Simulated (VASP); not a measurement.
# HfB3N (I4mm) in VASP: single point with PBE

Aim: the single point of HfB3N with PBE.

Program: VASP 6.6.1. These are calculated values, not measurements. Logs are shortened: lines on timing, memory, paths and dates and some standing lists are left out, and cuts for length are marked.

### 1 The cell of the first run

Symmetry: I4mm, No. 107, tetragonal system. The conventional cell has a = 2.885 Å, b = 2.885 Å, c = 10.332 Å, α = 90.00°, β = 90.00°, γ = 90.00°. Hf (site symmetry 4mm) has 12 B at 2.49 to 3.18 Å and 4 N at 2.66 Å and 4 Hf at 2.88 Å within 3.3 Å. B (site symmetry 2mm) has 6 B at 1.70 to 2.04 Å and 2 N at 1.83 Å within 2.3 Å. B (site symmetry 4mm) has 4 B at 1.70 Å within 2.3 Å. Within 2.4 Å of N (site symmetry 4mm) lie 4 B at 1.83 Å.

### 2 Single point, PBE

Contents of INCAR:

```
PREC = Accurate
ENCUT = 600
EDIFF = 1E-6
ISMEAR = 0
SIGMA = 0.2
LREAL = F
LASPH = T
NELM = 120
ALGO = Normal
ISIF = 2
LWAVE = F
LCHARG = F
GGA = PE
NBANDS = 20
GGA_COMPAT = F
```

Contents of KPOINTS:

```
regular mesh
0
Gamma
  7 7 7
```

Contents of POSCAR:

```
HfB3N
1.0
   -1.4422886015      1.4422886015      5.1662371233
    1.4422886015     -1.4422886015      5.1662371233
    1.4422886015      1.4422886015     -5.1662371233
Hf B N
1 3 1
Direct
   -0.0099892048     -0.0099892048      0.0000000000
    0.7641156731      0.2641156731      0.5000000000
    0.2641156731      0.7641156731      0.5000000000
    0.3511606958      0.3511606958      0.0000000000
    0.6555971629      0.6555971629      0.0000000000
```

Potentials or basis: VASP PAW PBE potentials, release 64 (Hf_pv, B, N).

Started as:

```bash
$ cat potpaw_PBE.64/Hf_pv/POTCAR potpaw_PBE.64/B/POTCAR potpaw_PBE.64/N/POTCAR > POTCAR
$ mpirun -np 1 vasp_std > vasp.out
```

OUTCAR:

```text
PREC = Accurate
   ENCUT = 600
   EDIFF = 1E-6
   ISMEAR = 0
   LREAL = F
   LASPH = T
   NELM = 120
   ISIF = 2
   GGA = PE

 ion  position               nearest neighbor table
   1  0.990  0.990  0.000-   4 2.49   4 2.49   4 2.49   4 2.49   5 2.66   5 2.66   5 2.66   5 2.66
                             2 2.74   2 2.74   3 2.74   3 2.74
   2  0.764  0.264  0.500-   4 1.70   4 1.70   5 1.83   5 1.83   3 2.04   3 2.04   3 2.04   3 2.04
                             1 2.74   1 2.74
   3  0.264  0.764  0.500-   4 1.70   4 1.70   5 1.83   5 1.83   2 2.04   2 2.04   2 2.04   2 2.04
                             1 2.74   1 2.74
   4  0.351  0.351  0.000-   2 1.70   3 1.70   3 1.70   2 1.70   1 2.49   1 2.49   1 2.49   1 2.49

   5  0.656  0.656  0.000-   3 1.83   2 1.83   2 1.83   3 1.83   1 2.66   1 2.66   1 2.66   1 2.66

  LATTYP: Found a body centered tetragonal cell.
 ALAT       =     2.8845772030
 C/A-ratio  =     3.5819718175

  Lattice vectors:

 A1 = (  -1.4422886015,   1.4422886015,   5.1662371233)
 A2 = (   1.4422886015,  -1.4422886015,   5.1662371233)
 A3 = (   1.4422886015,   1.4422886015,  -5.1662371233)

Analysis of symmetry for initial positions (statically):
=====================================================================
 Subroutine PRICEL returns:
 Original cell was already a primitive cell.

 Routine SETGRP: Setting up the symmetry group for a
 body centered tetragonal supercell.

 Subroutine GETGRP returns: Found  8 space group operations
 (whereof  8 operations were pure point group operations)
 out of a pool of 16 trial point group operations.

The static configuration has the point symmetry C_4v.

Analysis of symmetry for dynamics (positions and initial velocities):
=====================================================================
 Subroutine PRICEL returns:
 Original cell was already a primitive cell.

 Routine SETGRP: Setting up the symmetry group for a
 body centered tetragonal supercell.

 Subroutine GETGRP returns: Found  8 space group operations
 (whereof  8 operations were pure point group operations)
 out of a pool of 16 trial point group operations.

The dynamic configuration has the point symmetry C_4v.

 Subroutine INISYM returns: Found  8 space group operations
 (whereof  8 operations are pure point group operations),
 and found     1 'primitive' translations

----------------------------------------------------------------------------------------

                                     Primitive cell

  volume of cell :      42.9872

  direct lattice vectors                    reciprocal lattice vectors
    -1.442288602  1.442288602  5.166237123     0.000000000  0.346671255  0.096782240
     1.442288602 -1.442288602  5.166237123     0.346671255  0.000000000  0.096782240
     1.442288602  1.442288602 -5.166237123     0.346671255  0.346671255  0.000000000

  length of vectors
     5.554313534  5.554313534  5.554313534     0.359927439  0.359927439  0.490267191

  position of ions in fractional coordinates (direct lattice)
     0.990010795  0.990010795  0.000000000
     0.764115673  0.264115673  0.500000000
     0.264115673  0.764115673  0.500000000
     0.351160696  0.351160696  0.000000000
     0.655597163  0.655597163  0.000000000

  ion indices of the primitive-cell ions
   primitive index   ion index
                 1           1
                 2           2
                 3           3
                 4           4
                 5           5

----------------------------------------------------------------------------------------

 KPOINTS: regular mesh

Automatic generation of k-mesh.
 Grid dimensions read from file:
 generate k-points for:    7    7    7

 Generating k-lattice:

  Cartesian coordinates                     Fractional coordinates (reciprocal lattice)
     0.000000000  0.049524465  0.013826034     0.142857143 -0.000000000  0.000000000
     0.049524465  0.000000000  0.013826034    -0.000000000  0.142857143  0.000000000
     0.049524465  0.049524465  0.000000000     0.000000000  0.000000000  0.142857143

  Length of vectors
     0.051418206  0.051418206  0.070038170

  Shift w.r.t. Gamma in fractional coordinates (k-lattice)
     0.000000000  0.000000000  0.000000000

 Subroutine IBZKPT returns following result:
 ===========================================

 Found     40 irreducible k-points:

 Following reciprocal coordinates:
            Coordinates               Weight
  0.000000  0.000000  0.000000      1.000000
  0.142857  0.000000  0.000000      8.000000
  0.285714  0.000000  0.000000      8.000000
  0.428571  0.000000  0.000000      8.000000
  0.142857  0.142857  0.000000      8.000000
  0.285714  0.142857  0.000000     16.000000
[... 16 lines left out ...]
 -0.142857  0.285714  0.142857      8.000000
 -0.428571  0.428571  0.142857      8.000000
 [... further k-points ...]
   k-points           NKPTS =     40   k-points in BZ     NKDIM =     40   number of bands    NBANDS=     20
   number of dos      NEDOS =    301   number of ions     NIONS =      5
   total plane-waves  NPLWV = 110592
   dimension x,y,z NGX =    48 NGY =   48 NGZ =   48
   dimension x,y,z NGXF=    96 NGYF=   96 NGZF=   96
   ions per type =               1   3   1
   NGX,Y,Z   is equivalent  to a cutoff of  14.37, 14.37, 14.37 a.u.
   NGXF,Y,Z  is equivalent  to a cutoff of  28.73, 28.73, 28.73 a.u.
 SYSTEM =  unknown system
   PREC   = accura    normal or accurate (medium, high low for compatibility)
   ISTART =      0    job   : 0-new  1-cont  2-samecut
   ICHARG =      2    charge: 1-file 2-atom 10-const
   ISPIN  =      1    spin polarized calculation?
   LNONCOLLINEAR =      F non collinear calculations
   LSORBIT =      F    spin-orbit coupling
   LASPH  =      T    aspherical Exc in radial PAW
   ENCUT  =  600.0 eV  44.10 Ry    6.64 a.u.  11.09 11.09 11.09*2*pi/ulx,y,z
   NELM   =    120;   NELMIN=  2; NELMDL= -5     # of ELM steps
   EDIFF  = 0.1E-05   stopping-criterion for ELM
   LREAL  =      F    real-space projection
   EDIFFG = 0.1E-04   stopping-criterion for IOM
   NSW    =      0    number of steps for IOM
   IBRION =     -1    ionic relax: 0-MD 1-quasi-New 2-CG
   NFREE  =      0    steps in history (QN), initial steepest desc. (CG)
   ISIF   =      2    stress and relaxation
   ISYM   =      2    0-nonsym 1-usesym 2-fastsym
   POTIM  = 0.5000    time-step for ionic-motion
   TEBEG  =    0.0;   TEEND  =   0.0 temperature during run
   PSTRESS=    0.0 pullay stress
   NELECT =      24.0000    total number of electrons
   NUPDOWN=      -1.0000    fix difference up-down
   EMIN   =  10.00;   EMAX   =-10.00  energy-range for DOS
   EFERMI =   0.00;   METHOD = LEGACY
   ISMEAR =     0;   SIGMA  =   0.20  broadening in eV -4-tet -1-fermi 0-gaus
   EFERMI_NEDOS =   21; number of points for ismear=-14 and -15
   IALGO  =     38    algorithm
   IMIX   =      4    mixing-type and parameters
     AMIX     =   0.40;   BMIX     =  1.00
     AMIX_MAG =   1.60;   BMIX_MAG =  1.00
  volume/ion in A,a.u.               =       8.60        58.02
  Fermi-wavevector in a.u.,A,eV,Ry     =   1.348028  2.547404 24.724240  1.817180
  Thomas-Fermi vector in A             =   2.475731
   LORBIT       =      0    0 simple, 1 ext, 2 COOP (PROOUT), +10 PAW based schemes
   GGA     = PE    functional components
   LHFCALC =     F    Hartree Fock is set to
   AEXX    =    0.0000 exact exchange contribution
   IVDW    =     0    specifies the selected vdW correction
   LEPSILON=     F    determine dielectric tensor
   LRPA    =     F    only Hartree local field effects (RPA)
 non-spin polarized calculation
 Gauss-broadening in eV      SIGMA  =   0.20
  energy-cutoff  :      600.00
  volume of cell :       42.99
 maximum number of plane-waves:      1448
 NGX is ok and might be reduce to    48

 number of electron      24.0000000 magnetization

 Free energy of the ion-electron system (eV)
  ---------------------------------------------------
  ext. energy  EPLUGINS =         0.00000000
  ---------------------------------------------------
  free energy    TOTEN  =       -37.38990333 eV

  energy without entropy =      -37.37331924  energy(sigma->0) =      -37.38161129

 E-fermi :   8.5403     XC(G=0): -12.4935

 val. band max:        8.4527921484   @ k =   0.1429   0.1429   0.1429
 cond. band min:       8.5595174577   @ k =  -0.2857   0.1429   0.0000
 fundamental gap:      0.1067253092
 Fermi energy:         8.5402833328

 k-point     1 :       0.0000    0.0000    0.0000
  band No.  band energies     occupation
      1     -22.8964      2.00000
      2     -22.0364      2.00000
      3     -22.0364      2.00000
      4     -10.9986      2.00000
      5      -4.7522      2.00000
      6      -0.2985      2.00000
[... 12 lines left out ...]
     19      14.3555      0.00000
     20      14.8005      0.00000

 k-point     2 :       0.1429    0.0000    0.0000
  band No.  band energies     occupation
      1     -22.8691      2.00000
      2     -22.2479      2.00000
      3     -22.0180      2.00000
      4     -10.7492      2.00000
      5      -4.7346      2.00000
      6       0.1011      2.00000
[... 12 lines left out ...]
     19      13.5882      0.00000
     20      15.1573      0.00000

 k-point     3 :       0.2857    0.0000    0.0000
  band No.  band energies     occupation
      1     -22.8070      2.00000
      2     -22.6982      2.00000
      3     -21.9763      2.00000
      4     -10.0893      2.00000
      5      -4.7734      2.00000
      6      -1.4399      2.00000
[... 12 lines left out ...]
     19      14.2232      0.00000
     20      14.2715      0.00000

 k-point     4 :       0.4286    0.0000    0.0000
  band No.  band energies     occupation
      1     -23.0385      2.00000
      2     -22.7557      2.00000
      3     -21.9426      2.00000
      4      -9.3703      2.00000
      5      -5.1899      2.00000
      6      -1.9910      2.00000
[... 429 lines left out ...]
 k-point    23 :      -0.1429    0.2857    0.1429
  band No.  band energies     occupation
      1     -23.0385      2.00000
      2     -22.7550      2.00000
      3     -21.9426      2.00000
      4      -9.3806      2.00000
      5      -5.2442      2.00000
      6      -1.7836      2.00000
[... 12 lines left out ...]
     19      13.8079      0.00000
     20      15.2150      0.00000

 k-point    24 :      -0.4286    0.4286    0.1429
  band No.  band energies     occupation
      1     -22.9406      2.00000
      2     -22.6759      2.00000
      3     -22.5629      2.00000
      4      -8.7031      2.00000
      5      -4.2249      2.00000
      6      -1.3854      2.00000
[... 12 lines left out ...]
     19      15.5217      0.00000
     20      15.7173      0.00000

 [... further k-points ...]

------------------------ aborting loop because EDIFF is reached ----------------------------------------

  FORCE on cell =-STRESS in cart. coord.  units (eV):
  Direction    XX          YY          ZZ          XY          YZ          ZX
  --------------------------------------------------------------------------------------
  -------------------------------------------------------------------------------------
  Total       -0.2213766     -0.2213766     -0.2724925      0.0000000      0.0000000      0.0000000
  in kB       -8.2509424     -8.2509424    -10.1560882      0.0000000      0.0000000      0.0000000
  external PRESSURE =      -8.8859910 kB  Pullay stress =       0.0000000 kB

 VOLUME and BASIS-vectors are now :
 -----------------------------------------------------------------------------
  energy-cutoff  :      600.00
  volume of cell :       42.99
      direct lattice vectors                 reciprocal lattice vectors
    -1.442288602  1.442288602  5.166237123     0.000000000  0.346671255  0.096782240
     1.442288602 -1.442288602  5.166237123     0.346671255  0.000000000  0.096782240
     1.442288602  1.442288602 -5.166237123     0.346671255  0.346671255  0.000000000

 POSITION                                       TOTAL-FORCE (eV/Angst)
 -----------------------------------------------------------------------------------
      0.00000      0.00000     10.22926        -0.000000     -0.000000     -0.010258
      0.00000      1.44229      2.72897        -0.000000     -0.000000      0.012096
      1.44229      0.00000      2.72897         0.000000      0.000000      0.012096
      0.00000      0.00000      3.62836         0.000000      0.000000      0.029786
      0.00000      0.00000      6.77394         0.000000      0.000000     -0.043720
 -----------------------------------------------------------------------------------
    total drift:                                0.000000      0.000000      0.000337

  FREE ENERGIE OF THE ION-ELECTRON SYSTEM (eV)
  ---------------------------------------------------
  free  energy   TOTEN  =       -37.3899033300 eV

  energy  without entropy=      -37.3733192431  energy(sigma->0) =      -37.38161129
```

Wall time 70 s (1 thread of Intel Xeon 8481C, shared host); peak memory 0.34 GiB.

Results:

| Property | Result |
| --- | --- |
| Free energy | -37.3899 eV |
| Pressure | -0.9 GPa |
| Largest force | 0.044 eV/Å |
| Band gap on the k mesh | zero (bands 12 and 13 overlap by 2.45 eV) |

Forces on the atoms (eV/Å):
```
Hf   0.000  0.000 -0.010
B    0.000  0.000  0.012
B    0.000  0.000  0.012
B    0.000  0.000  0.030
N    0.000  0.000 -0.044
```

Stress tensor (GPa, compression positive):
```
-0.83  0.00  0.00
 0.00 -0.83  0.00
 0.00  0.00 -1.02
```

Caveat: spin-orbit coupling is left out, which moves the levels of the heavy elements.

The gap in the log of VASP goes by the Fermi energy; the results here count the filled bands.